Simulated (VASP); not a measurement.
# CaB107N108 (a cell with a defect) in VASP: single point with PBE

Aim: the single point of CaB107N108 (a cell with a defect) with PBE.

Program: VASP 6.6.1. These are calculated values, not measurements. Logs are shortened: lines on timing, memory, paths and dates and some standing lists are left out, and cuts for length are marked.

### 1 The cell of the first run

The cell holds a defect, 216 atoms: a = 10.872 Å, b = 10.872 Å, c = 10.872 Å, α = 90.00°, β = 90.00°, γ = 90.00°.

### 2 Single point, PBE

File INCAR:

```
PREC = Accurate
ENCUT = 520
EDIFF = 1E-6
ISMEAR = -1
SIGMA = 0.01
LREAL = Auto
LASPH = T
NELM = 120
ALGO = Normal
ISIF = 2
LWAVE = F
LCHARG = T
GGA = PE
LELF = T
LVHAR = T
NELECT = 872.0
NBANDS = 550
GGA_COMPAT = F
ISYM = -1
KPAR = 1
```

File KPOINTS:

```
explicit points
1
Reciprocal
  0.25000000   0.25000000   0.25000000 1
```

File POSCAR:

```
CaB107N108
1.0
   10.8723311507      0.0000000000      0.0000000000
    0.0000000000      0.0000000000    -10.8723311507
    0.0000000000     10.8723311507      0.0000000000
B N Ca
107 108 1
Direct
    0.0001582652      0.0001029400      0.0002167553
    0.0001582441      0.1666076463      0.1667208903
    0.1666626406      0.0001038557      0.1667211942
    0.1669551908      0.1668995345     -0.0000750385
    0.0001589528      0.0001038983      0.3332243138
   -0.0002685046      0.1663776923      0.4997443840
[... 208 lines left out ...]
    0.9167751758      0.9167197961      0.9170627516
    0.5001689457      0.5001037591      0.6667262871
```

Potentials or basis: VASP PAW PBE potentials, release 64 (B, N, Ca_sv).

On the command line:

```sh
$ cat potpaw_PBE.64/B/POTCAR potpaw_PBE.64/N/POTCAR potpaw_PBE.64/Ca_sv/POTCAR > POTCAR
$ mpirun -np 4 vasp_std > vasp.out
```

OUTCAR:

```text
PREC = Accurate
   ENCUT = 520
   EDIFF = 1E-6
   ISMEAR = -1
   LREAL = Auto
   LASPH = T
   NELM = 120
   ISIF = 2
   GGA = PE
   NELECT = 872.0
   ISYM = -1

 ion  position               nearest neighbor table
   1  0.000  0.000  0.000- 133 1.57 182 1.57 215 1.57 116 1.57
   2  0.000  0.167  0.167- 182 1.57 108 1.57 183 1.57 109 1.57
   3  0.167  0.000  0.167- 108 1.57 133 1.57 135 1.57 110 1.57
   4  0.167  0.167  1.000- 110 1.57 109 1.57 116 1.57 119 1.57
   5  0.000  0.000  0.333- 207 1.57 108 1.57 137 1.57 186 1.57
   6  1.000  0.166  0.500- 186 1.56 187 1.56 113 1.57 112 1.57
[... 45 lines left out ...]
  52  0.500  0.500  0.000- 164 1.56 167 1.56 157 1.58 158 1.58
  53  0.332  0.332  0.331- 111 1.56 156 1.57 149 1.58 126 1.58
  54  0.329  0.495  0.496- 160 1.49 126 1.56 161 1.60 127 1.60 216 2.63
  55  0.495  0.329  0.496- 160 1.49 149 1.56 162 1.60 151 1.60 216 2.63
  56  0.500  0.500  0.333- 162 1.56 161 1.56 159 1.58 156 1.58
  57  0.329  0.329  0.662- 160 1.49 115 1.56 153 1.60 130 1.60 216 2.63
  58  0.329  0.505  0.838- 165 1.49 131 1.56 130 1.60 164 1.60 216 2.63
  59  0.505  0.329  0.838- 166 1.49 155 1.56 153 1.60 164 1.60 216 2.63
  60  0.332  0.668  0.002- 134 1.56 157 1.57 131 1.58 176 1.58
  61  0.333  0.834  0.167- 135 1.56 168 1.56 134 1.57 169 1.57
  62  0.500  0.667  0.167- 159 1.57 157 1.57 168 1.57 170 1.57
  63  0.500  0.836  0.002- 176 1.53 169 1.56 179 1.57 170 1.57
  64  0.334  0.666  0.334- 161 1.57 138 1.57 123 1.57 168 1.57
  65  0.334  0.833  0.500- 172 1.57 138 1.57 139 1.57 173 1.57
  66  0.505  0.671  0.496- 163 1.49 174 1.56 172 1.60 161 1.60 216 2.63
  67  0.501  0.836  0.331- 174 1.53 171 1.56 173 1.57 168 1.57
  68  0.329  0.671  0.672- 165 1.49 142 1.56 127 1.60 172 1.60 216 2.63
  69  0.332  0.836  0.835- 143 1.56 177 1.57 176 1.58 142 1.58
  70  0.495  0.671  0.838- 165 1.49 176 1.56 178 1.60 167 1.60 216 2.63
  71  0.500  0.833  0.667- 172 1.56 178 1.56 177 1.58 175 1.58
  72  0.667  1.000  0.000- 205 1.56 179 1.56 188 1.57 146 1.57
  73  0.667  0.166  0.167- 180 1.56 147 1.56 181 1.57 146 1.57
  74  0.834  0.000  0.167- 207 1.57 182 1.57 205 1.57 180 1.57
  75  0.834  0.166  0.001- 182 1.56 188 1.57 181 1.57 191 1.57
  76  0.667  0.001  0.333- 180 1.56 150 1.56 209 1.57 171 1.57
[... 10 lines left out ...]
  87  0.836  0.500  0.002- 200 1.53 194 1.56 193 1.57 203 1.57
  88  0.667  0.334  0.334- 162 1.57 185 1.57 147 1.57 192 1.57
  89  0.671  0.505  0.496- 163 1.49 197 1.56 162 1.60 196 1.60 216 2.63
  90  0.833  0.334  0.500- 196 1.57 185 1.57 187 1.57 198 1.57
  91  0.836  0.501  0.331- 197 1.53 195 1.56 192 1.57 198 1.57
  92  0.671  0.329  0.672- 166 1.49 189 1.56 151 1.60 196 1.60 216 2.63
  93  0.671  0.495  0.838- 166 1.49 200 1.56 201 1.60 167 1.60 216 2.63
  94  0.836  0.332  0.835- 191 1.56 202 1.57 189 1.58 200 1.58
  95  0.834  0.500  0.667- 201 1.56 196 1.56 199 1.58 202 1.58
  96  0.667  0.666  1.000- 167 1.57 212 1.57 170 1.57 193 1.57
  97  0.667  0.834  0.166- 205 1.56 170 1.56 204 1.57 171 1.57
  98  0.834  0.667  0.166- 206 1.56 193 1.56 204 1.57 195 1.57
  99  0.833  0.833  1.000- 206 1.57 215 1.57 205 1.57 212 1.57
 100  0.668  0.668  0.331- 204 1.56 159 1.57 174 1.58 197 1.58
 101  0.668  0.836  0.499- 209 1.56 175 1.57 208 1.58 174 1.58
 102  0.836  0.668  0.499- 210 1.56 199 1.57 197 1.58 208 1.58
 103  0.834  0.834  0.333- 207 1.56 210 1.57 204 1.57 209 1.57
 104  0.671  0.671  0.662- 163 1.49 208 1.56 178 1.60 201 1.60 216 2.63
 105  0.667  0.833  0.833- 178 1.57 212 1.57 179 1.57 213 1.57
 106  0.833  0.666  0.833- 201 1.57 212 1.57 203 1.57 214 1.57
 107  0.836  0.836  0.666- 208 1.53 211 1.56 214 1.57 213 1.57
 108  0.083  0.083  0.250-   8 1.56   5 1.57   3 1.57   2 1.57
 109  0.084  0.250  0.083-  13 1.56  15 1.56   4 1.57   2 1.57
 110  0.250  0.083  0.083-  38 1.56  37 1.56   4 1.57   3 1.57
[... 103 lines left out ...]
 214  0.917  0.751  0.750-  34 1.56  33 1.57 107 1.57 106 1.57
 215  0.917  0.917  0.917-  34 1.56  82 1.56  99 1.57   1 1.57
 216  0.500  0.500  0.667- 166 1.97 165 1.97 163 1.97 160 1.97 104 2.63  92 2.63  93 2.63  58 2.63
                            55 2.63  66 2.63  70 2.63  59 2.63  68 2.63  89 2.63  54 2.63  57 2.63

IMPORTANT INFORMATION: All symmetrisations will be switched off!
NOSYMM: (Re-)initialisation of all symmetry stuff for point group C_1.

----------------------------------------------------------------------------------------

                                     Primitive cell

  volume of cell :    1285.1920

  direct lattice vectors                    reciprocal lattice vectors
    10.872331151  0.000000000  0.000000000     0.091976595  0.000000000  0.000000000
     0.000000000  0.000000000-10.872331151     0.000000000  0.000000000 -0.091976595
     0.000000000 10.872331151  0.000000000     0.000000000  0.091976595  0.000000000

  length of vectors
    10.872331151 10.872331151 10.872331151     0.091976595  0.091976595  0.091976595

  position of ions in fractional coordinates (direct lattice)
     0.000158265  0.000102940  0.000216755
     0.000158244  0.166607646  0.166720890
     0.166662641  0.000103856  0.166721194
     0.166955191  0.166899534  0.999924961
     0.000158953  0.000103898  0.333224314
     0.999731495  0.166377692  0.499744384
[... 173 lines left out ...]
     0.750501713  0.083488149  0.250104833
     0.751118575  0.249143484  0.084540035
   k-points           NKPTS =      1   k-points in BZ     NKDIM =      1   number of bands    NBANDS=    552
   number of dos      NEDOS =    301   number of ions     NIONS =    216
   total plane-waves  NPLWV = 592704
   dimension x,y,z NGX =    84 NGY =   84 NGZ =   84
   dimension x,y,z NGXF=   168 NGYF=  168 NGZF=  168
   ions per type =             107 108   1
   NGX,Y,Z   is equivalent  to a cutoff of  12.84, 12.84, 12.84 a.u.
   NGXF,Y,Z  is equivalent  to a cutoff of  25.69, 25.69, 25.69 a.u.
 SYSTEM =  unknown system
   PREC   = accura    normal or accurate (medium, high low for compatibility)
   ISTART =      0    job   : 0-new  1-cont  2-samecut
   ICHARG =      2    charge: 1-file 2-atom 10-const
   ISPIN  =      1    spin polarized calculation?
   LNONCOLLINEAR =      F non collinear calculations
   LSORBIT =      F    spin-orbit coupling
   LASPH  =      T    aspherical Exc in radial PAW
   ENCUT  =  520.0 eV  38.22 Ry    6.18 a.u.  20.22 20.22 20.22*2*pi/ulx,y,z
   NELM   =    120;   NELMIN=  2; NELMDL= -5     # of ELM steps
   EDIFF  = 0.1E-05   stopping-criterion for ELM
   LREAL  =      T    real-space projection
   EDIFFG = 0.1E-04   stopping-criterion for IOM
   NSW    =      0    number of steps for IOM
   IBRION =     -1    ionic relax: 0-MD 1-quasi-New 2-CG
   NFREE  =      0    steps in history (QN), initial steepest desc. (CG)
   ISIF   =      2    stress and relaxation
   ISYM   =     -1    0-nonsym 1-usesym 2-fastsym
   POTIM  = 0.5000    time-step for ionic-motion
   TEBEG  =    0.0;   TEEND  =   0.0 temperature during run
   PSTRESS=    0.0 pullay stress
   NELECT =     872.0000    total number of electrons
   NUPDOWN=      -1.0000    fix difference up-down
   EMIN   =  10.00;   EMAX   =-10.00  energy-range for DOS
   EFERMI =   0.00;   METHOD = LEGACY
   ISMEAR =    -1;   SIGMA  =   0.01  broadening in eV -4-tet -1-fermi 0-gaus
   EFERMI_NEDOS =   21; number of points for ismear=-14 and -15
   IALGO  =     38    algorithm
   IMIX   =      4    mixing-type and parameters
     AMIX     =   0.40;   BMIX     =  1.00
     AMIX_MAG =   1.60;   BMIX_MAG =  1.00
  volume/ion in A,a.u.               =       5.95        40.15
  Fermi-wavevector in a.u.,A,eV,Ry     =   1.438548  2.718461 28.156168  2.069420
  Thomas-Fermi vector in A             =   2.557502
   LORBIT       =      0    0 simple, 1 ext, 2 COOP (PROOUT), +10 PAW based schemes
   GGA     = PE    functional components
   LHFCALC =     F    Hartree Fock is set to
   AEXX    =    0.0000 exact exchange contribution
   IVDW    =     0    specifies the selected vdW correction
   LEPSILON=     F    determine dielectric tensor
   LRPA    =     F    only Hartree local field effects (RPA)
 non-spin polarized calculation
  energy-cutoff  :      520.00
  volume of cell :     1285.19
 maximum number of plane-waves:     34556
 NGX is ok and might be reduce to    80

 number of electron     871.9999920 magnetization

 Free energy of the ion-electron system (eV)
  ---------------------------------------------------
  ext. energy  EPLUGINS =         0.00000000
  ---------------------------------------------------
  free energy    TOTEN  =     -1860.81658269 eV

  energy without entropy =    -1860.81658269  energy(sigma->0) =    -1860.81658269

 E-fermi :   8.4033     XC(G=0): -12.8132

 val. band max:        8.1390147631   @ k =   0.2500   0.2500   0.2500
 cond. band min:      12.3329127985   @ k =   0.2500   0.2500   0.2500
 fundamental gap:      4.1938980354
 Fermi energy:         8.4033352809

 k-point     1 :       0.2500    0.2500    0.2500
  band No.  band energies     occupation
      1     -28.5804      2.00000
      2     -12.6948      2.00000
      3     -12.2794      2.00000
      4     -12.2794      2.00000
      5     -12.1863      2.00000
      6     -11.8519      2.00000
[... 440 lines left out ...]
    447      13.8909      0.00000
    448      13.8910      0.00000
 [bands above 448 left out]

------------------------ aborting loop because EDIFF is reached ----------------------------------------

  FORCE on cell =-STRESS in cart. coord.  units (eV):
  Direction    XX          YY          ZZ          XY          YZ          ZX
  --------------------------------------------------------------------------------------
  -------------------------------------------------------------------------------------
  Total       53.4439245     53.4318580     53.4340498     -0.5588262      0.5659970      0.5577790
  in kB       66.6255656     66.6105230     66.6132554     -0.6966575      0.7055970      0.6953520
  external PRESSURE =      66.6164480 kB  Pullay stress =       0.0000000 kB

 VOLUME and BASIS-vectors are now :
 -----------------------------------------------------------------------------
  energy-cutoff  :      520.00
  volume of cell :     1285.19
      direct lattice vectors                 reciprocal lattice vectors
    10.872331151  0.000000000  0.000000000     0.091976595  0.000000000  0.000000000
     0.000000000  0.000000000-10.872331151     0.000000000  0.000000000 -0.091976595
     0.000000000 10.872331151  0.000000000     0.000000000  0.091976595  0.000000000

 POSITION                                       TOTAL-FORCE (eV/Angst)
 -----------------------------------------------------------------------------------
      0.00172      0.00236     -0.00112         0.002883      0.002239     -0.003954
      0.00172      1.81264     -1.81141         0.002898      0.003045     -0.004818
      1.81201      1.81265     -0.00113         0.003972      0.004154     -0.004510
      1.81519     10.87152     -1.81459         0.004325      0.002599     -0.004320
      0.00173      3.62293     -0.00113         0.002586      0.004987     -0.003097
     10.86941      5.43339     -1.80891         0.006516      0.004402     -0.004639
[... 208 lines left out ...]
      9.96748      9.97061     -9.96688        -0.003905     -0.005528      0.003736
      5.43800      7.24887     -5.43729         0.027281      0.025905     -0.026898
 -----------------------------------------------------------------------------------
    total drift:                               -0.046660     -0.008765      0.017726

  FREE ENERGIE OF THE ION-ELECTRON SYSTEM (eV)
  ---------------------------------------------------
  free  energy   TOTEN  =     -1860.8165826932 eV

  energy  without entropy=    -1860.8165826932  energy(sigma->0) =    -1860.81658269
```

Run time: 16 min. Hardware: 4 MPI ranks of Intel Xeon Platinum 8259CL at 2.50GHz (Skylake/Cascade Lake), shared host; peak memory 0.61 GiB.

What came out:

```
Free energy   : -1860.8166 eV
Largest force : 0.102 eV/Å
```

Levels at points of the mesh, in eV from the Fermi level:
```csv
k point,band 433,band 434,band 435,band 436,band 437,band 438,band 439,band 440
"(0.25, 0.25, 0.25)",-0.64,-0.32,-0.26,-0.26,3.93,3.93,3.94,4.57
```

Caveat: the cell carries a net charge on a neutralising background, which shifts energy and pressure; the cell is charged against a uniform background, so pressure and absolute levels hang on convention.
